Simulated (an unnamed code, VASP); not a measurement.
MgSe in VASP and in the unnamed code

```
Mg Se
1.0
     4.30590    0.00000    0.00000
    -2.15295    3.72902    0.00000
     0.00000    0.00000    6.81672
Mg Se
2 2
Direct
  0.66667 0.33333 0.49831
  0.33333 0.66667 0.99831
  0.66667 0.33333 0.87669
  0.33333 0.66667 0.37669
```

Change from the starting cell: equal xx and yy strain of +2 %, crystal datasets.

Alike in both runs: task electric field gradients; functional PBE; k mesh 7 × 7 × 4; occupations fermi-dirac, width 0.01 eV; no spin polarisation.

|  | VASP | unnamed code |
| --- | --- | --- |
| version | VASP 6.6.1 | unnamed code |
| potentials or method | VASP PAW PBE potentials, release 64 (Mg, Se), cutoff 520 eV | all-electron PAW with datasets made for the crystal, scalar-relativistic |

```tsv
	VASP	unnamed code	unnamed code less VASP
gap on the k mesh at the Fermi level (eV)	2.46	2.46	+0.004
pressure (GPa)	-0.7	-0.7	+0.06
traceless stress, the component that is largest in VASP (GPa)	1.01	1.00	-0.010
rms of the force components (eV/Å)	0.074	0.074	+0.0002
size of Vzz on the site where it differs most (V/Å²)	9.9	9.7	-0.18
```

Atom by atom the forces differ by 0.000 eV/Å (rms over components). The unnamed code ran all-electron here, and VASP with PAW potentials.

Run times:

|  | VASP | unnamed code |
| --- | --- | --- |
| wall time | not given | 11 s |
| run on | 1 core | 1 thread |
| processor | Intel Xeon 6975P-C (Granite Rapids) | Arm Neoverse V1 |
| launch command | `mpirun -np 1 vasp_std > vasp.out` | `dft run input.yaml --threads 1 --pin off --max-ram 6144MiB --backend cpu --events-out ev --progress --plain --runs-dir out` |

Each time is that of a single run on a shared host, so it is rough. A time includes anything else that the run computed. The unnamed code was a development build.
